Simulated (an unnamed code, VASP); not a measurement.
**Pt: VASP beside the unnamed code**

```
Pt
1.0
    -0.19468    1.90783    1.90783
     1.90783   -0.19468    1.90783
     1.90783    1.90783   -0.19468
Pt
1
Cartesian
  0.0000 0.0000 0.0000
```

Change from the starting cell: equal engineering shear yz, xz and xy -0.1000, equal normal strain along x, y and z +0.0300.

Alike in both runs: task single point; functional LDA; k mesh 20 × 20 × 20; occupations gaussian, width 0.15 eV; no spin polarisation.

```csv
,VASP,unnamed code
version,VASP 6.6.1,unnamed code
potentials or method,"VASP PAW LDA potentials, release 64 (Pt), cutoff 520 eV","scalar-relativistic, plane waves, PAW"
valence electrons in the cell,10,18
```

|  | VASP | unnamed code | unnamed code less VASP |
| --- | --- | --- | --- |
| gap on the k mesh at the Fermi level (eV) | none | none | - |
| pressure (GPa) | -14.4 | -14.9 | -0.53 |
| traceless stress, the component that is largest in VASP (GPa) | 5.54 | 5.42 | -0.118 |

LDA's correlation is that of Perdew and Zunger in VASP and of Perdew and Wang (1992) in the unnamed code. A gap of «none» marks a metal or a gap that the smearing closes. VASP's potentials hold 10 valence electrons a cell and the unnamed code's 18, so a difference there can come from the potentials and not from the codes.

Spin-orbit coupling is off throughout.

Cost of the runs:

- unnamed code: 4.1 s of wall time on 1 thread of an Intel Xeon 6975P-C (Granite Rapids), started by `dft run input.yaml --threads 1 --pin off --max-ram 2048MiB --backend cpu --events-out ev --progress --plain --runs-dir out`.

Each run was timed once on a host shared with other jobs, which can slow it. A run may also have computed things that aren't shown. The unnamed code was a development build. These times show the scale of the cost.
